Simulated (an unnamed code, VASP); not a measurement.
**Two plane-wave programs on Si8NO14**

```
Si O N
1.0
    -4.16930   -4.16930    0.00000
     4.16930   -4.16930    0.00000
     0.00000    0.00000    5.33040
Si O N
8 14 1
Direct
  0.49953 0.49972 0.00109
  0.99954 0.48587 0.25153
  0.49952 0.49971 0.50198
  0.99952 0.53296 0.75154
  0.99953 0.98592 0.00655
  0.49954 0.00683 0.25154
  0.99953 0.98594 0.49652
  0.49954 0.00209 0.75154
  0.19254 0.48869 0.99997
  0.99952 0.18503 0.25152
  0.80651 0.48872 0.99998
  0.99956 0.79426 0.25154
  0.19254 0.48867 0.50311
  0.80650 0.48871 0.50309
  0.69299 0.00656 0.00272
  0.49951 0.69595 0.25154
  0.30607 0.00656 0.00271
  0.49952 0.30941 0.25153
  0.69299 0.00657 0.50036
  0.49952 0.69496 0.75154
  0.30607 0.00655 0.50037
  0.49952 0.30692 0.75155
  0.99953 0.81831 0.75152
```

Alike in both runs: functional LDA; k mesh 2 × 2 × 2; occupations gaussian, width 0.05 eV; collinear spin.

The unnamed code relaxed the structure, and its values are those at the end. VASP's run is a single point on that final structure, the one shown.

|  | VASP | unnamed code |
| --- | --- | --- |
| version | VASP 6.6.1 | unnamed code |
| potentials or method | VASP PAW LDA potentials, release 64 (Si, O, N), cutoff 520 eV | scalar-relativistic, plane waves, PAW |
| valence electrons in the cell | 121 | 121 |

The unnamed code gave:

```
rms of the force components (eV/Å) : 0.004
net moment per atom (μB)           : 0.00
```

Q: What did VASP give for the same quantities?

A: rms of the force components (eV/Å): 0.021; net moment per atom (μB): 0.00.

LDA's correlation is that of Perdew and Zunger in VASP and of Perdew and Wang (1992) in the unnamed code. The unnamed code's warnings: filled band counts differ across k points, seeded moment not kept.

The k mesh is coarse, so the values compare programs but aren't converged.

Cost of the runs:

|  | unnamed code | VASP |
| --- | --- | --- |
| wall time | 44 s | not given |
| run on | 2 threads | 1 core |
| processor | Arm Neoverse V1 | Intel Xeon Platinum 8559C (Emerald Rapids) |
| launch command | `dft run input.yaml --threads 2 --pin off --max-ram 5120MiB --backend cpu --events-out ev --progress --plain --runs-dir out` | `mpirun -np 1 vasp_std > vasp.out` |

Each run was timed once on a host shared with other jobs, which can slow it. The unnamed code's time covers its whole relaxation, of 6 steps. The unnamed code was a development build.
